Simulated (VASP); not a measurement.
# SbC30 (a cell with a defect) in VASP: further runs, part 3 of 3

VASP 6.6.1. The steps go on from the part before.

## Step 5: Single point, PBE

The input, INCAR:

```
ALGO     = Normal         # electronic algorithm
EDIFF    = 1E-6           # SCF threshold, eV
ENCUT    = 520            # plane-wave cutoff, eV
GGA      = PE             # functional
GGA_COMPAT= False        
ISIF     = 2              # what is computed and relaxed
ISMEAR   = -1             # smearing method
LASPH    = True           # aspherical terms in the spheres
LCHARG   = True           # write CHGCAR
LELF     = True           # ELF
LREAL    = Auto         
LVHAR    = True         
LWAVE    = False          # write WAVECAR
NBANDS   = 84             # bands
NELECT   = 124.0        
NELM     = 120            # most SCF steps
PREC     = Accurate       # precision mode
SIGMA    = 0.01           # smearing width, eV
```

The input, KPOINTS:

```
Automatic mesh
0
Gamma
  1 1 1
  0.25 0.25 0.25
```

The input, POSCAR:

```
SbC30
1.0
   -3.5716218665      3.5716218665      3.5716218665
    3.5716218665     -3.5716218665      3.5716218665
    3.5716218665      3.5716218665     -3.5716218665
C Sb
30 1
Direct
    0.0040488894      0.0044359944      0.0040488894
    0.0040488894      0.2540488894      0.7544359944
    0.0009330221      0.5022878736      0.5071110117
    0.0009330221      0.7571110117      0.2522878736
    0.2558151848      0.0055442138      0.7555442138
    0.2522878736      0.2509330221      0.5071110117
    0.2522878736      0.7571110117      0.0009330221
    0.5003274644      0.0283878314      0.5003274644
    0.5071110117      0.2509330221      0.2522878736
    0.5071110117      0.5022878736      0.0009330221
    0.5003274644      0.7503274644      0.7783878314
    0.7555442138      0.0055442138      0.2558151848
    0.7544359944      0.2540488894      0.0040488894
    0.7555442138      0.5058151848      0.7555442138
    0.7783878314      0.7503274644      0.5003274644
    0.0036294152      0.0040185272      0.7540185272
    0.0025208184      0.2525208184      0.5022502239
   -0.0203284166      0.5077384581      0.2577384581
    0.0025208184      0.7522502239      0.0025208184
    0.2509533063      0.0071275230      0.5057770084
    0.2577384581      0.2296715834      0.2577384581
    0.2577384581      0.5077384581     -0.0203284166
    0.2509533063      0.7557770084      0.7571275230
    0.5057770084      0.0071275230      0.2509533063
    0.5022502239      0.2525208184      0.0025208184
    0.5057770084      0.5009533063      0.7571275230
    0.7540185272      0.0040185272      0.0036294152
    0.7540185272      0.2536294152      0.7540185272
    0.7571275230      0.5009533063      0.5057770084
    0.7571275230      0.7557770084      0.2509533063
    0.3790335342      0.6290335342      0.3790335342
```

Potentials or basis: VASP PAW PBE potentials, release 64 (C, Sb).

Started as:

```sh
> cat potpaw_PBE.64/C/POTCAR potpaw_PBE.64/Sb/POTCAR > POTCAR
> mpirun -np 1 vasp_std > vasp.out
```

OUTCAR:

```text
EDIFF = 1E-6
   ENCUT = 520
   GGA = PE
   ISIF = 2
   ISMEAR = -1
   LASPH = True
   LREAL = Auto
   NELECT = 124.0
   NELM = 120
   PREC = Accurate

 ion  position               nearest neighbor table
   1  0.004  0.004  0.004-  21 1.52  16 1.55  27 1.55  19 1.55
   2  0.004  0.254  0.754-  22 1.52  16 1.55  28 1.55  17 1.55
   3  0.001  0.502  0.507-  29 1.50  18 1.52  17 1.54  23 1.55  31 2.67
   4  0.001  0.757  0.252-  30 1.50  18 1.52  19 1.54  20 1.55  31 2.67
   5  0.256  0.006  0.756-  25 1.53  23 1.54  20 1.54  16 1.55
   6  0.252  0.251  0.507-  20 1.50  21 1.52  17 1.54  26 1.55  31 2.67
   7  0.252  0.757  0.001-  23 1.50  22 1.52  19 1.54  24 1.55  31 2.67
   8  0.500  0.028  0.500-  20 1.52  24 1.52  28 1.52  31 2.09
   9  0.507  0.251  0.252-  24 1.50  21 1.52  25 1.54  29 1.55  31 2.67
  10  0.507  0.502  0.001-  26 1.50  22 1.52  25 1.54  30 1.55  31 2.67
  11  0.500  0.750  0.778-  23 1.52  26 1.52  27 1.52  31 2.09
  12  0.756  0.006  0.256-  17 1.53  24 1.54  30 1.54  27 1.55
  13  0.754  0.254  0.004-  18 1.52  27 1.55  28 1.55  25 1.55
  14  0.756  0.506  0.756-  19 1.53  26 1.54  29 1.54  28 1.55
  15  0.778  0.750  0.500-  29 1.52  30 1.52  16 1.52  31 2.09
  16  0.004  0.004  0.754-  15 1.52   2 1.55   1 1.55   5 1.55
  17  0.003  0.253  0.502-  12 1.53   6 1.54   3 1.54   2 1.55
  18  0.980  0.508  0.258-   3 1.52   4 1.52  13 1.52  31 2.09
  19  0.003  0.752  0.003-  14 1.53   7 1.54   4 1.54   1 1.55
  20  0.251  0.007  0.506-   6 1.50   8 1.52   5 1.54   4 1.55  31 2.67
  21  0.258  0.230  0.258-   6 1.52   9 1.52   1 1.52  31 2.09
  22  0.258  0.508  0.980-   7 1.52  10 1.52   2 1.52  31 2.09
  23  0.251  0.756  0.757-   7 1.50  11 1.52   5 1.54   3 1.55  31 2.67
  24  0.506  0.007  0.251-   9 1.50   8 1.52  12 1.54   7 1.55  31 2.67
  25  0.502  0.253  0.003-   5 1.53   9 1.54  10 1.54  13 1.55
  26  0.506  0.501  0.757-  10 1.50  11 1.52  14 1.54   6 1.55  31 2.67
  27  0.754  0.004  0.004-  11 1.52   1 1.55  13 1.55  12 1.55
  28  0.754  0.254  0.754-   8 1.52   2 1.55  13 1.55  14 1.55
  29  0.757  0.501  0.506-   3 1.50  15 1.52  14 1.54   9 1.55  31 2.67
  30  0.757  0.756  0.251-   4 1.50  15 1.52  12 1.54  10 1.55  31 2.67
  31  0.379  0.629  0.379-   8 2.09  11 2.09  15 2.09  18 2.09  21 2.09  22 2.09  20 2.67  23 2.67
                            24 2.67  26 2.67  29 2.67  30 2.67  10 2.67   7 2.67   4 2.67   9 2.67

  LATTYP: Found a body centered cubic cell.
 ALAT       =     7.1432437330

  Lattice vectors:

 A1 = (  -3.5716218665,   3.5716218665,   3.5716218665)
 A2 = (   3.5716218665,  -3.5716218665,   3.5716218665)
 A3 = (   3.5716218665,   3.5716218665,  -3.5716218665)

Analysis of symmetry for initial positions (statically):
=====================================================================
 Subroutine PRICEL returns:
 Original cell was already a primitive cell.

 Routine SETGRP: Setting up the symmetry group for a
 body centered cubic supercell.

 Subroutine GETGRP returns: Found 12 space group operations
 (whereof  2 operations were pure point group operations)
 out of a pool of 48 trial point group operations.

The static configuration has the point symmetry C_1h.
 The point group associated with its full space group is D_3d.

Analysis of symmetry for dynamics (positions and initial velocities):
=====================================================================
 Subroutine PRICEL returns:
 Original cell was already a primitive cell.

 Routine SETGRP: Setting up the symmetry group for a
 body centered cubic supercell.

 Subroutine GETGRP returns: Found 12 space group operations
 (whereof  2 operations were pure point group operations)
 out of a pool of 48 trial point group operations.

[... 119 lines left out ...]
   total plane-waves  NPLWV = 110592
   dimension x,y,z NGX =    48 NGY =   48 NGZ =   48
   dimension x,y,z NGXF=    96 NGYF=   96 NGZF=   96
   ions per type =              30   1
   NGX,Y,Z   is equivalent  to a cutoff of  12.90, 12.90, 12.90 a.u.
   NGXF,Y,Z  is equivalent  to a cutoff of  25.80, 25.80, 25.80 a.u.
 SYSTEM =  unknown system
   PREC   = accura    normal or accurate (medium, high low for compatibility)
   ISTART =      0    job   : 0-new  1-cont  2-samecut
   ICHARG =      2    charge: 1-file 2-atom 10-const
   ISPIN  =      1    spin polarized calculation?
   LNONCOLLINEAR =      F non collinear calculations
   LSORBIT =      F    spin-orbit coupling
   LASPH  =      T    aspherical Exc in radial PAW
   ENCUT  =  520.0 eV  38.22 Ry    6.18 a.u.  11.50 11.50 11.50*2*pi/ulx,y,z
   NELM   =    120;   NELMIN=  2; NELMDL= -5     # of ELM steps
   EDIFF  = 0.1E-05   stopping-criterion for ELM
   LREAL  =      T    real-space projection
   EDIFFG = 0.1E-04   stopping-criterion for IOM
   NSW    =      0    number of steps for IOM
   IBRION =     -1    ionic relax: 0-MD 1-quasi-New 2-CG
   NFREE  =      0    steps in history (QN), initial steepest desc. (CG)
   ISIF   =      2    stress and relaxation
   ISYM   =      2    0-nonsym 1-usesym 2-fastsym
   POTIM  = 0.5000    time-step for ionic-motion
   TEBEG  =    0.0;   TEEND  =   0.0 temperature during run
   PSTRESS=    0.0 pullay stress
   NELECT =     124.0000    total number of electrons
   NUPDOWN=      -1.0000    fix difference up-down
   EMIN   =  10.00;   EMAX   =-10.00  energy-range for DOS
   EFERMI =   0.00;   METHOD = LEGACY
   ISMEAR =    -1;   SIGMA  =   0.01  broadening in eV -4-tet -1-fermi 0-gaus
   EFERMI_NEDOS =   21; number of points for ismear=-14 and -15
   IALGO  =     38    algorithm
   IMIX   =      4    mixing-type and parameters
     AMIX     =   0.40;   BMIX     =  1.00
     AMIX_MAG =   1.60;   BMIX_MAG =  1.00
  volume/ion in A,a.u.               =       5.88        39.67
  Fermi-wavevector in a.u.,A,eV,Ry     =   1.439892  2.721001 28.208809  2.073289
  Thomas-Fermi vector in A             =   2.558697
   LORBIT       =      0    0 simple, 1 ext, 2 COOP (PROOUT), +10 PAW based schemes
   GGA     = PE    functional components
   LHFCALC =     F    Hartree Fock is set to
   AEXX    =    0.0000 exact exchange contribution
   IVDW    =     0    specifies the selected vdW correction
   LEPSILON=     F    determine dielectric tensor
   LRPA    =     F    only Hartree local field effects (RPA)
 non-spin polarized calculation
  energy-cutoff  :      520.00
  volume of cell :      182.25
 maximum number of plane-waves:      4904
 NGX is ok and might be reduce to    48

 number of electron     124.0000003 magnetization

 Free energy of the ion-electron system (eV)
  ---------------------------------------------------
  ext. energy  EPLUGINS =         0.00000000
  ---------------------------------------------------
  free energy    TOTEN  =      -276.09170668 eV

  energy without entropy =     -276.06398079  energy(sigma->0) =     -276.07784374

 E-fermi :  11.2527     XC(G=0): -13.2543

 val. band max:       11.2527473155   @ k =   0.2500   0.2500   0.2500
 cond. band min:      11.2527473161   @ k =   0.2500   0.2500   0.2500
 fundamental gap:      0.0000000006
 Fermi energy:        11.2527473158

 k-point     1 :       0.2500    0.2500    0.2500
  band No.  band energies     occupation
      1      -9.5224      2.00000
      2      -9.5224      2.00000
      3      -9.3044      2.00000
      4      -8.7047      2.00000
      5      -5.4020      2.00000
      6      -5.2942      2.00000
[... 66 lines left out ...]
     73      16.9777      0.00000
     74      17.2918      0.00000
 [bands above 74 left out]

------------------------ aborting loop because EDIFF is reached ----------------------------------------

  FORCE on cell =-STRESS in cart. coord.  units (eV):
  Direction    XX          YY          ZZ          XY          YZ          ZX
  --------------------------------------------------------------------------------------
  -------------------------------------------------------------------------------------
  Total       14.4175988     14.4175988     14.4175988    -13.8992244    -13.8992244    -13.8992244
  in kB      126.7497491    126.7497491    126.7497491   -122.1925528   -122.1925528   -122.1925528
  external PRESSURE =     126.7497491 kB  Pullay stress =       0.0000000 kB

 VOLUME and BASIS-vectors are now :
 -----------------------------------------------------------------------------
  energy-cutoff  :      520.00
  volume of cell :      182.25
      direct lattice vectors                 reciprocal lattice vectors
    -3.571621867  3.571621867  3.571621867     0.000000000  0.139992423  0.139992423
     3.571621867 -3.571621867  3.571621867     0.139992423  0.000000000  0.139992423
     3.571621867  3.571621867 -3.571621867     0.139992423  0.139992423  0.000000000

 POSITION                                       TOTAL-FORCE (eV/Angst)
 -----------------------------------------------------------------------------------
      0.01584      0.01308      0.01584         0.004592     -0.008080      0.004592
      3.58747      1.80165     -1.77273         0.004592      0.004592     -0.008080
      3.60186      0.02056     -0.01389        -0.008791      0.014389      0.017039
      3.60186     -1.79970      1.80637        -0.008791      0.017039      0.014389
      1.80464      3.59239     -1.76504        -0.001765     -0.002767     -0.002767
      1.80637      1.81605     -0.01389         0.014389     -0.008791      0.017039
[... 23 lines left out ...]
      0.89149      0.90113      4.50721         0.008791     -0.014389     -0.017039
      2.24667      0.46086      2.24667         0.000000      0.000000     -0.000000
 -----------------------------------------------------------------------------------
    total drift:                                0.037555      0.037555      0.037555

  FREE ENERGIE OF THE ION-ELECTRON SYSTEM (eV)
  ---------------------------------------------------
  free  energy   TOTEN  =      -276.0917066795 eV

  energy  without entropy=     -276.0639807922  energy(sigma->0) =     -276.07784374
```

Run time: 94 s. Hardware: 1 thread of Intel Xeon 8259CL, shared host; peak memory 0.32 GiB.

Results:

```
Free energy   : -276.0917 eV
Largest force : 0.102 eV/Å
```

Forces in eV/Å, atoms in the order of the input:
```
C    0.005 -0.008  0.005
C    0.005  0.005 -0.008
C   -0.009  0.014  0.017
C   -0.009  0.017  0.014
C   -0.002 -0.003 -0.003
C    0.014 -0.009  0.017
C    0.014  0.017 -0.009
C    0.071 -0.018  0.071
C    0.017 -0.009  0.014
C    0.017  0.014 -0.009
C    0.071  0.071 -0.018
C   -0.003 -0.003 -0.002
C   -0.008  0.005  0.005
C   -0.003 -0.002 -0.003
C   -0.018  0.071  0.071
C    0.008 -0.005 -0.005
C    0.003  0.003  0.002
C    0.018 -0.071 -0.071
C    0.003  0.002  0.003
C   -0.017  0.009 -0.014
C   -0.071  0.018 -0.071
C   -0.071 -0.071  0.018
C   -0.017 -0.014  0.009
C   -0.014  0.009 -0.017
C    0.002  0.003  0.003
C   -0.014 -0.017  0.009
C   -0.005 -0.005  0.008
C   -0.005  0.008 -0.005
C    0.009 -0.017 -0.014
C    0.009 -0.014 -0.017
Sb   0.000  0.000  0.000
```

Caveat: the k points lie up to 1.24 Å⁻¹ apart, too coarse for converged energies, forces and pressures; the cell carries a net charge on a neutralising background, which shifts energy and pressure; the cell is charged against a uniform background, so pressure and absolute levels hang on convention; spin-orbit coupling is left out, which moves the levels of the heavy elements.

## Step 6: Single point, PBE, collinear spin

The input, INCAR:

```
ALGO = Normal ; EDIFF = 1E-6
ENCUT = 520 ; GGA = PE
GGA_COMPAT = False ; ISIF = 2
ISMEAR = 0 ; ISPIN = 2
LASPH = True ; LCHARG = False
LORBIT = 11 ; LREAL = Auto
LWAVE = False ; MAGMOM = 0.01 0.01 0 0 0.02 0 0 0.03 0 0 0.03 0.02 0.01 0.02 0.03 0.01 0.02 0.03 0.02 0 0.03 0.03 0 0 0.02 0 0.01 0.01 0 0 0.13
NBANDS = 88 ; NELECT = 127.0
NELM = 200 ; NUPDOWN = 1.0
PREC = Accurate ; SIGMA = 0.01
```

KPOINTS is that of step 5.

The input, POSCAR:

```
SbC30
1.0
   -3.5716218700      3.5716218700      3.5716218700
    3.5716218700     -3.5716218700      3.5716218700
    3.5716218700      3.5716218700     -3.5716218700
C Sb
30 1
Direct
    0.0043223262      0.0018480198      0.0043223262
    0.0043223262      0.2543223262      0.7518480198
   -0.0020448083      0.5003958485      0.5048893195
   -0.0020448083      0.7548893195      0.2503958485
    0.2563657933      0.0055385381      0.7555385381
    0.2503958485      0.2479551917      0.5048893195
    0.2503958485      0.7548893195     -0.0020448083
    0.5026131827      0.0307196428      0.5026131827
    0.5048893195      0.2479551917      0.2503958485
    0.5048893195      0.5003958485     -0.0020448083
    0.5026131827      0.7526131827      0.7807196428
    0.7555385381      0.0055385381      0.2563657933
    0.7518480198      0.2543223262      0.0043223262
    0.7555385381      0.5063657933      0.7555385381
    0.7807196428      0.7526131827      0.5026131827
    0.0062161399      0.0037418682      0.7537418682
    0.0025254333      0.2525254333      0.5016985815
   -0.0226560231      0.5054528578      0.2554528578
    0.0025254333      0.7516985815      0.0025254333
    0.2531754042      0.0101106721      0.5076682762
    0.2554528578      0.2273439769      0.2554528578
    0.2554528578      0.5054528578     -0.0226560231
    0.2531754042      0.7576682762      0.7601106721
    0.5076682762      0.0101106721      0.2531754042
    0.5016985815      0.2525254333      0.0025254333
    0.5076682762      0.5031754042      0.7601106721
    0.7537418682      0.0037418682      0.0062161399
    0.7537418682      0.2562161399      0.7537418682
    0.7601106721      0.5031754042      0.5076682762
    0.7601106721      0.7576682762      0.2531754042
    0.3790300088      0.6290300088      0.3790300088
```

Potentials or basis: VASP PAW PBE potentials, release 64 (C, Sb).

Started as:

```sh
> cat potpaw_PBE.64/C/POTCAR potpaw_PBE.64/Sb/POTCAR > POTCAR
> mpirun -np 1 vasp_std > vasp.out
```

Wall time 3.2 min (1 thread of Intel Xeon 8259CL, shared host); peak memory 0.39 GiB.

Results (log left out):

```yaml
Free_energy: -237.9966 eV
Largest_force: 0.113 eV/Å
Net_moment: 1.00 μB per cell
Site_moments: C +0.01, +0.00, +0.02, +0.04 (each value once); Sb +0.21 μB
Valence_electrons_inside_the_program's_atomic_spheres: C 2.60, 2.64, 2.68 (each value once); Sb 2.93
```

Forces in eV/Å, atoms in the order of the input:
```
C    0.003 -0.016  0.003
C    0.003  0.003 -0.016
C   -0.010  0.021  0.017
C   -0.010  0.017  0.021
C   -0.008  0.001  0.001
C    0.021 -0.010  0.017
C    0.021  0.017 -0.010
C    0.078 -0.024  0.078
C    0.017 -0.010  0.021
C    0.017  0.021 -0.010
C    0.078  0.078 -0.024
C    0.001  0.001 -0.008
C   -0.016  0.003  0.003
C    0.001 -0.008  0.001
C   -0.024  0.078  0.078
C    0.016 -0.003 -0.003
C   -0.001 -0.001  0.008
C    0.024 -0.078 -0.078
C   -0.001  0.008 -0.001
C   -0.017  0.010 -0.021
C   -0.078  0.024 -0.078
C   -0.078 -0.078  0.024
C   -0.017 -0.021  0.010
C   -0.021  0.010 -0.017
C    0.008 -0.001 -0.001
C   -0.021 -0.017  0.010
C   -0.003 -0.003  0.016
C   -0.003  0.016 -0.003
C    0.010 -0.017 -0.021
C    0.010 -0.021 -0.017
Sb   0.000  0.000  0.000
```

Caveat: the k points lie up to 1.24 Å⁻¹ apart, too coarse for converged energies, forces and pressures; the cell carries a net charge on a neutralising background, which shifts energy and pressure; the cell is charged against a uniform background, so pressure and absolute levels hang on convention; spin-orbit coupling is left out, which moves the levels of the heavy elements; the total moment is fixed, so each spin has its own Fermi level and the state may be an excited one.
